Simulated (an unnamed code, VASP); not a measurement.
## CdS in VASP and in the unnamed code

```xyz
4
Lattice="4.1500 0.0000 0.0000 -2.0750 3.5940 0.0000 0.0000 0.0000 6.7370" Properties=species:S:1:pos:R:3 pbc="T T T"
Cd    2.0750    1.1980    3.3685
Cd    0.0000    2.3960    0.0000
S     2.0750    1.1980    5.8949
S     0.0000    2.3960    2.5264
```

Alike in both runs: task relaxation of cell and atoms; functional PBE; dispersion D4; k mesh 7 × 7 × 4; occupations fermi-dirac, width 0.05 eV; collinear spin.

```csv
,VASP,unnamed code
version,VASP 6.6.1,unnamed code
potentials or method,"VASP PAW PBE potentials, release 64 (Cd, S), cutoff 600 eV","all-electron LAPW, scalar-relativistic"
```

```csv
,VASP,unnamed code,unnamed code less VASP
net moment per atom (μB),0.00,0.00,0.000
relaxed volume (Å³/atom),25.21,25.10,-0.112
relaxed length of the cell vector where the two differ most in proportion (Å),6.764,6.753,-0.0110
```

The unnamed code ran all-electron here, and VASP with PAW potentials.

Time and hardware:

|  | VASP | unnamed code |
| --- | --- | --- |
| wall time | not given | 78 s |
| run on | 1 core | 2 threads |
| processor | Intel Xeon 6975P-C (Granite Rapids) | Intel Xeon Platinum 8375C (Ice Lake) |
| launch command | `mpirun -np 1 vasp_std > vasp.out` | `dft run input.yaml --threads 2 --pin off --max-ram 6144MiB --backend cpu --events-out ev --progress --plain --runs-dir out` |

Each time is that of a single run on a host shared with other jobs, which can slow it. The unnamed code's time covers its whole relaxation, of 4 steps. The unnamed code was a development build. These times show the scale of the cost.
